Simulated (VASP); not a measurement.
## Sc: single point with LDA

Sc:

```
Sc
1.0
     3.22958    0.00000    0.00000
    -1.61479    2.79690    0.00000
     0.00000    0.00000    4.98623
Sc
2
Direct
  0.33333 0.66667 0.25000
  0.66667 0.33333 0.75000
```

| Quantity | Value |
| --- | --- |
| Program | VASP 6.6.1 |
| Task | single point |
| Functional | LDA |
| Potentials or basis | VASP PAW LDA potentials, release 64 (Sc_sv) |
| Cutoff | 520 eV |
| k mesh | 12 × 12 × 8 |
| Occupations | gaussian, width 0.1 eV |
| Spin | no spin polarisation |
| Dipole correction | no |
| Further INCAR settings | ALGO = Normal; EDIFF = 1e-07; NBANDS = 18 |

```yaml
Pressure: 0.1 GPa
Band_gap_on_the_k_mesh: zero (bands 11 and 12 overlap by 1.66 eV)
```

Levels at points of the mesh, in eV from the Fermi level:
| k point | band 7 | band 8 | band 9 | band 10 | band 11 | band 12 | band 13 | band 14 | band 15 | band 16 |
| --- | --- | --- | --- | --- | --- | --- | --- | --- | --- | --- |
| (0.00, 0.00, 0.00) | -27.29 | -27.24 | -5.23 | -1.76 | 1.01 | 1.63 | 1.63 | 1.99 | 2.16 | 2.16 |
| (0.50, 0.00, 0.00) | -27.40 | -27.34 | -1.65 | -1.18 | -0.79 | -0.25 | 1.32 | 1.44 | 2.05 | 4.05 |
| (0.00, 0.00, 0.50) | -27.33 | -27.33 | -3.55 | -3.55 | 1.04 | 1.04 | 1.52 | 1.52 | 1.52 | 1.52 |
| (0.50, 0.00, 0.50) | -27.39 | -27.39 | -1.60 | -1.60 | 0.10 | 0.10 | 1.51 | 1.51 | 2.51 | 2.51 |

Run time: 66 s on 1 thread of Intel(R) Xeon(R) Platinum 8259CL CPU @ 2.50GHz (Skylake/Cascade Lake), with other jobs on the host, peak memory 0.19 GiB.
